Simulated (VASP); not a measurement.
# Cu4O (P6/mmm) in VASP: single point with PBE

Aim: the single point of Cu4O with PBE.

All numbers are computed with VASP 6.6.1; they aren't measurements. Logs are shortened: lines on timing, memory, paths and dates and some standing lists are left out, and cuts for length are marked.

### Step 1. The cell of the first run

Symmetry: P6/mmm, No. 191, hexagonal system. The conventional cell has a = 4.978 Å, b = 4.978 Å, c = 3.560 Å, α = 90.00°, β = 90.00°, γ = 120.00°. Cu (site symmetry 6/mmm) has 2 O at 1.78 Å and 6 Cu at 2.49 Å within 2.5 Å. Cu (site symmetry mmm) has 6 Cu at 2.49 Å and 4 O at 3.06 Å within 3.3 Å. Within 2.4 Å of O (site symmetry 6/mmm) lie 2 Cu at 1.78 Å.

The cell was generated, and may not be a known phase.

### Step 2. Single point, PBE

INCAR reads:

```
SYSTEM = Cu4O
  PREC = Accurate
  ENCUT = 1340
  EDIFF = 1E-6
  ISMEAR = 0
  SIGMA = 0.1
  LREAL = .False.
  LASPH = .True.
  NELM = 120
  ALGO = Normal
  ISIF = 2
  LWAVE = .False.
  LCHARG = .False.
  GGA = PE
  NBANDS = 49
  GGA_COMPAT = .False.
```

KPOINTS reads:

```
Automatic mesh
0
Gamma
  6 6 6
  0 0 0
```

POSCAR reads:

```
Cu4O
1.0
    4.9778662154      0.0000000000      0.0000000000
   -2.4889331077      4.3109585992      0.0000000000
    0.0000000000      0.0000000000      3.5599127182
Cu O
4 1
Direct
    0.0000000000      0.0000000000      0.0000000000
    0.5000000000      0.0000000000      0.0000000000
    0.0000000000      0.5000000000      0.0000000000
    0.5000000000      0.5000000000      0.0000000000
    0.0000000000      0.0000000000      0.5000000000
```

Potentials or basis: VASP PAW PBE potentials, release 64 (Cu_sv_GW, O_h).

Command:

```
> cat potpaw_PBE.64/Cu_sv_GW/POTCAR potpaw_PBE.64/O_h/POTCAR > POTCAR
> mpirun -np 1 vasp_std > vasp.out
```

OUTCAR:

```text
SYSTEM = Cu4O
   PREC = Accurate
   ENCUT = 1340
   EDIFF = 1E-6
   ISMEAR = 0
   LREAL = .False.
   LASPH = .True.
   NELM = 120
   ISIF = 2
   GGA = PE

 ion  position               nearest neighbor table
   1  0.000  0.000  0.000-   5 1.78   5 1.78   2 2.49   2 2.49   4 2.49   3 2.49   3 2.49   4 2.49

   2  0.500  0.000  0.000-   1 2.49   1 2.49   4 2.49   4 2.49   3 2.49   3 2.49
   3  0.000  0.500  0.000-   4 2.49   4 2.49   1 2.49   1 2.49   2 2.49   2 2.49
   4  0.500  0.500  0.000-   3 2.49   3 2.49   1 2.49   2 2.49   2 2.49   1 2.49
   5  0.000  0.000  0.500-   1 1.78   1 1.78

  LATTYP: Found a hexagonal cell.
 ALAT       =     4.9778662154
 C/A-ratio  =     0.7151483315

  Lattice vectors:

 A1 = (   4.9778662154,   0.0000000000,   0.0000000000)
 A2 = (  -2.4889331077,   4.3109585992,   0.0000000000)
 A3 = (   0.0000000000,   0.0000000000,   3.5599127182)

Analysis of symmetry for initial positions (statically):
=====================================================================
 Subroutine PRICEL returns:
 Original cell was already a primitive cell.

 Routine SETGRP: Setting up the symmetry group for a
 hexagonal supercell.

 Subroutine GETGRP returns: Found 24 space group operations
 (whereof 24 operations were pure point group operations)
 out of a pool of 24 trial point group operations.

The static configuration has the point symmetry D_6h.

Analysis of symmetry for dynamics (positions and initial velocities):
=====================================================================
 Subroutine PRICEL returns:
 Original cell was already a primitive cell.

 Routine SETGRP: Setting up the symmetry group for a
 hexagonal supercell.

 Subroutine GETGRP returns: Found 24 space group operations
 (whereof 24 operations were pure point group operations)
 out of a pool of 24 trial point group operations.

The dynamic configuration has the point symmetry D_6h.

 Subroutine INISYM returns: Found 24 space group operations
 (whereof 24 operations are pure point group operations),
 and found     1 'primitive' translations

----------------------------------------------------------------------------------------

                                     Primitive cell

  volume of cell :      76.3935

  direct lattice vectors                    reciprocal lattice vectors
     4.977866215  0.000000000  0.000000000     0.200889288  0.115983485  0.000000000
    -2.488933108  4.310958599  0.000000000     0.000000000  0.231966969  0.000000000
     0.000000000  0.000000000  3.559912718     0.000000000  0.000000000  0.280905763

  length of vectors
     4.977866215  4.977866215  3.559912718     0.231966969  0.231966969  0.280905763

  position of ions in fractional coordinates (direct lattice)
     0.000000000  0.000000000  0.000000000
     0.500000000  0.000000000  0.000000000
     1.000000000  0.500000000  0.000000000
     0.500000000  0.500000000  0.000000000
     0.000000000  0.000000000  0.500000000

  ion indices of the primitive-cell ions
   primitive index   ion index
                 1           1
                 2           2
                 3           3
                 4           4
                 5           5

----------------------------------------------------------------------------------------

 KPOINTS: Automatic mesh

Automatic generation of k-mesh.
 Grid dimensions read from file:
 generate k-points for:    6    6    6

 Generating k-lattice:

  Cartesian coordinates                     Fractional coordinates (reciprocal lattice)
     0.033481548  0.019330581  0.000000000     0.166666667  0.000000000  0.000000000
     0.000000000  0.038661162  0.000000000     0.000000000  0.166666667  0.000000000
     0.000000000  0.000000000  0.046817627     0.000000000  0.000000000  0.166666667

  Length of vectors
     0.038661162  0.038661162  0.046817627

  Shift w.r.t. Gamma in fractional coordinates (k-lattice)
     0.000000000  0.000000000  0.000000000

 Subroutine IBZKPT returns following result:
 ===========================================

 Found     28 irreducible k-points:

 Following reciprocal coordinates:
            Coordinates               Weight
  0.000000  0.000000  0.000000      1.000000
  0.166667  0.000000  0.000000      6.000000
  0.333333  0.000000  0.000000      6.000000
  0.500000  0.000000  0.000000      3.000000
  0.166667  0.166667  0.000000      6.000000
  0.333333  0.166667  0.000000     12.000000
[... 16 lines left out ...]
  0.166667  0.000000  0.500000      6.000000
  0.333333  0.000000  0.500000      6.000000
 [... further k-points ...]
   k-points           NKPTS =     28   k-points in BZ     NKDIM =     28   number of bands    NBANDS=     49
   number of dos      NEDOS =    301   number of ions     NIONS =      5
   total plane-waves  NPLWV = 172800
   dimension x,y,z NGX =    60 NGY =   60 NGZ =   48
   dimension x,y,z NGXF=   120 NGYF=  120 NGZF=   96
   ions per type =               4   1
   NGX,Y,Z   is equivalent  to a cutoff of  20.04, 20.04, 22.42 a.u.
   NGXF,Y,Z  is equivalent  to a cutoff of  40.08, 40.08, 44.83 a.u.
 SYSTEM =  Cu4O
   PREC   = accura    normal or accurate (medium, high low for compatibility)
   ISTART =      0    job   : 0-new  1-cont  2-samecut
   ICHARG =      2    charge: 1-file 2-atom 10-const
   ISPIN  =      1    spin polarized calculation?
   LNONCOLLINEAR =      F non collinear calculations
   LSORBIT =      F    spin-orbit coupling
   LASPH  =      T    aspherical Exc in radial PAW
   ENCUT  = 1340.0 eV  98.49 Ry    9.92 a.u.  14.86 14.86 10.63*2*pi/ulx,y,z
   NELM   =    120;   NELMIN=  2; NELMDL= -5     # of ELM steps
   EDIFF  = 0.1E-05   stopping-criterion for ELM
   LREAL  =      F    real-space projection
[... 7 lines left out ...]
   TEBEG  =    0.0;   TEEND  =   0.0 temperature during run
   PSTRESS=    0.0 pullay stress
   NELECT =      82.0000    total number of electrons
   NUPDOWN=      -1.0000    fix difference up-down
   EMIN   =  10.00;   EMAX   =-10.00  energy-range for DOS
   EFERMI =   0.00;   METHOD = LEGACY
   ISMEAR =     0;   SIGMA  =   0.10  broadening in eV -4-tet -1-fermi 0-gaus
   EFERMI_NEDOS =   21; number of points for ismear=-14 and -15
   IALGO  =     38    algorithm
   IMIX   =      4    mixing-type and parameters
     AMIX     =   0.40;   BMIX     =  1.00
     AMIX_MAG =   1.60;   BMIX_MAG =  1.00
  volume/ion in A,a.u.               =      15.28       103.11
  Fermi-wavevector in a.u.,A,eV,Ry     =   1.676206  3.167569 38.227820  2.809665
  Thomas-Fermi vector in A             =   2.760689
   LORBIT       =      0    0 simple, 1 ext, 2 COOP (PROOUT), +10 PAW based schemes
   GGA     = PE    functional components
   LHFCALC =     F    Hartree Fock is set to
   AEXX    =    0.0000 exact exchange contribution
   IVDW    =     0    specifies the selected vdW correction
   LEPSILON=     F    determine dielectric tensor
   LRPA    =     F    only Hartree local field effects (RPA)
 non-spin polarized calculation
 Gauss-broadening in eV      SIGMA  =   0.10
  energy-cutoff  :     1340.00
  volume of cell :       76.39
 maximum number of plane-waves:      8548
 NGX is ok and might be reduce to    60

 number of electron      81.9999994 magnetization

 Free energy of the ion-electron system (eV)
  ---------------------------------------------------
  ext. energy  EPLUGINS =         0.00000000
  ---------------------------------------------------
  free energy    TOTEN  =       -18.16546697 eV

  energy without entropy =      -18.14614534  energy(sigma->0) =      -18.15580616

 E-fermi :   3.4345     XC(G=0): -10.8476

 val. band max:        3.4207133369   @ k =   0.3333   0.3333   0.3333
 cond. band min:       3.4362968635   @ k =   0.1667   0.1667   0.5000
 fundamental gap:      0.0155835266
 Fermi energy:         3.4344530931

 k-point     1 :       0.0000    0.0000    0.0000
  band No.  band energies     occupation
      1    -109.7233      2.00000
      2    -108.1173      2.00000
      3    -108.1070      2.00000
      4    -108.1070      2.00000
      5     -67.2369      2.00000
      6     -67.0036      2.00000
[... 41 lines left out ...]
     48      10.5234      0.00000
     49      15.1100      0.00000

 k-point     2 :       0.1667    0.0000    0.0000
  band No.  band energies     occupation
      1    -109.7233      2.00000
      2    -108.1167      2.00000
      3    -108.1076      2.00000
      4    -108.1070      2.00000
      5     -67.2369      2.00000
      6     -67.0035      2.00000
[... 41 lines left out ...]
     48      11.2812      0.00000
     49      15.4600      0.00000

 k-point     3 :       0.3333    0.0000    0.0000
  band No.  band energies     occupation
      1    -109.7233      2.00000
      2    -108.1151      2.00000
      3    -108.1092      2.00000
      4    -108.1070      2.00000
      5     -67.2369      2.00000
      6     -67.0033      2.00000
[... 41 lines left out ...]
     48      13.2037      0.00000
     49      14.2820      0.00000

 k-point     4 :       0.5000    0.0000    0.0000
  band No.  band energies     occupation
      1    -109.7233      2.00000
      2    -108.1139      2.00000
      3    -108.1104      2.00000
      4    -108.1070      2.00000
      5     -67.2369      2.00000
      6     -67.0031      2.00000
[... 977 lines left out ...]
     48      10.2789      0.00000
     49      10.2789      0.00000

 k-point    23 :       0.1667    0.0000    0.5000
  band No.  band energies     occupation
      1    -109.7233      2.00000
      2    -108.1167      2.00000
      3    -108.1076      2.00000
      4    -108.1069      2.00000
      5     -67.2377      2.00000
      6     -67.0034      2.00000
[... 41 lines left out ...]
     48      10.8521      0.00000
     49      11.6146      0.00000

 k-point    24 :       0.3333    0.0000    0.5000
  band No.  band energies     occupation
      1    -109.7233      2.00000
      2    -108.1151      2.00000
      3    -108.1091      2.00000
      4    -108.1069      2.00000
      5     -67.2377      2.00000
      6     -67.0032      2.00000
[... 41 lines left out ...]
     48      12.4019      0.00000
     49      13.8454      0.00000

 [... further k-points ...]

------------------------ aborting loop because EDIFF is reached ----------------------------------------

  FORCE on cell =-STRESS in cart. coord.  units (eV):
  Direction    XX          YY          ZZ          XY          YZ          ZX
  --------------------------------------------------------------------------------------
  -------------------------------------------------------------------------------------
  Total       -0.0263662     -0.0263662      0.0419907      0.0000000      0.0000000      0.0000000
  in kB       -0.5529709     -0.5529709      0.8806580      0.0000000      0.0000000      0.0000000
  external PRESSURE =      -0.0750946 kB  Pullay stress =       0.0000000 kB

 VOLUME and BASIS-vectors are now :
 -----------------------------------------------------------------------------
  energy-cutoff  :     1340.00
  volume of cell :       76.39
      direct lattice vectors                 reciprocal lattice vectors
     4.977866215  0.000000000  0.000000000     0.200889288  0.115983485  0.000000000
    -2.488933108  4.310958599  0.000000000     0.000000000  0.231966969  0.000000000
     0.000000000  0.000000000  3.559912718     0.000000000  0.000000000  0.280905763

 POSITION                                       TOTAL-FORCE (eV/Angst)
 -----------------------------------------------------------------------------------
      0.00000      0.00000      0.00000         0.000000      0.000000      0.000000
      2.48893      0.00000      0.00000         0.000000      0.000000      0.000000
     -1.24447      2.15548      0.00000        -0.000000      0.000000      0.000000
      1.24447      2.15548      0.00000         0.000000      0.000000      0.000000
      0.00000      0.00000      1.77996         0.000000      0.000000      0.000000
 -----------------------------------------------------------------------------------
    total drift:                                0.000000     -0.000000     -0.000000

  FREE ENERGIE OF THE ION-ELECTRON SYSTEM (eV)
  ---------------------------------------------------
  free  energy   TOTEN  =       -18.1654669722 eV

  energy  without entropy=      -18.1461453441  energy(sigma->0) =      -18.15580616
```

It took 10 min on 1 thread of Intel Xeon 6975P-C (Granite Rapids), shared host; peak memory 0.66 GiB.

What came out:

| Property | Result |
| --- | --- |
| Free energy | -18.1655 eV |
| Pressure | 0.0 GPa |
| Band gap on the k mesh | zero (bands 41 and 42 overlap by 1.03 eV) |

With open d or f shells a metallic result of PBE can be an artefact of self-interaction; +U or a hybrid may open a gap.
